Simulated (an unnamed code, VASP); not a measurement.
## LiCl: VASP beside the unnamed code

```
Li Cl
1.0
     0.00000    2.48207    2.48207
     2.48207    0.00000    2.48207
     2.48207    2.48207    0.00000
Li Cl
1 1
Direct
  0.00000 0.00000 0.00000
  0.50000 0.50000 0.50000
```

Alike in both runs: functional LDA; k mesh 8 × 8 × 8; no spin polarisation.

The unnamed code relaxed the structure, and its values are those at the end. VASP's run is a single point on that final structure, the one shown.

|  | VASP | unnamed code |
| --- | --- | --- |
| version | VASP 6.6.1 | unnamed code |
| potentials or method | VASP PAW LDA potentials, release 64 (Li_sv, Cl) | scalar-relativistic, plane waves, PAW |
| plane-wave cutoff (eV) | 750 | 420 |
| occupations | gaussian, width 0.01 eV | fixed |
| valence electrons in the cell | 10 | 10 |

```tsv
	VASP	unnamed code	unnamed code less VASP
gap on the k mesh at the Fermi level (eV)	6.51	6.49	-0.025
least direct gap on the mesh (eV)	6.61	6.60	-0.013
pressure (GPa)	-0.1	0.0	+0.07
```

LDA's correlation is that of Perdew and Zunger in VASP and of Perdew and Wang (1992) in the unnamed code.

How long it took:

- unnamed code: 1.3 s of wall time on 1 thread of an Arm Neoverse V2, started by `dft run input.yaml --threads 1 --pin off --max-ram 1228MiB --backend cpu --events-out ev --progress --plain --runs-dir out`.

Each run was timed once on a host shared with other jobs, which can slow it. The unnamed code's time covers its whole relaxation, of 2 steps. The unnamed code was a development build. These times show the scale of the cost.
